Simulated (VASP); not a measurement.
A run of VASP 6.6.1:

Contents of POSCAR:

```
HfRh3
1.0
    3.9110000000      0.0000000000      0.0000000000
    0.0000000000      3.9110000000      0.0000000000
    0.0000000000      0.0000000000      3.9110000000
Hf Rh
1 3
Direct
    0.0000000000      0.0000000000      0.0000000000
    0.0000000000      0.5000000000      0.5000000000
    0.5000000000      0.0063922271      0.5000000000
    0.5000000000      0.5000000000      0.0000000000
```

The input INCAR.step1:

```
SYSTEM = HfRh3
  PREC = Accurate
  ENCUT = 520
  ISMEAR = 1
  SIGMA = 0.1
  LREAL = .FALSE.
  LASPH = .TRUE.
  NELM = 100
  NBANDS = 36
  GGA = PE
  ALGO = Normal
  EDIFF = 1E-4
  LWAVE = .TRUE.
  LCHARG = .FALSE.
```

INCAR.step2

```
SYSTEM = HfRh3
  PREC = Accurate
  ENCUT = 520
  EDIFF = 1E-6
  ISMEAR = 1
  SIGMA = 0.1
  LREAL = .FALSE.
  LASPH = .TRUE.
  NELM = 100
  ALGO = Normal
  ISIF = 2
  LWAVE = .FALSE.
  LCHARG = .FALSE.
  METAGGA = R2SCAN
  LMIXTAU = .TRUE.
  NBANDS = 36
  ISTART = 1
```

The input KPOINTS:

```
regular mesh
0
G
  6 6 6
  0 0 0
```

Potentials or basis: VASP PAW PBE potentials, release 64 (Hf_pv, Rh_pv).

Launch:

```bash
$ cat potpaw_PBE.64/Hf_pv/POTCAR potpaw_PBE.64/Rh_pv/POTCAR > POTCAR
$ cp INCAR.step1 INCAR
$ mpirun -np 1 vasp_std > vasp.out
$ cp INCAR.step2 INCAR
$ mpirun -np 1 vasp_std > vasp.out
```

Hardware: 1 thread of Intel(R) Xeon(R) 6975P-C (Granite Rapids), on a shared host.

Question: How long does it take, and how much memory?

Answer: It took 2.3 min on 1 thread of Intel(R) Xeon(R) 6975P-C (Granite Rapids), on a shared host, peak memory 0.21 GiB. Counts: k points 40.
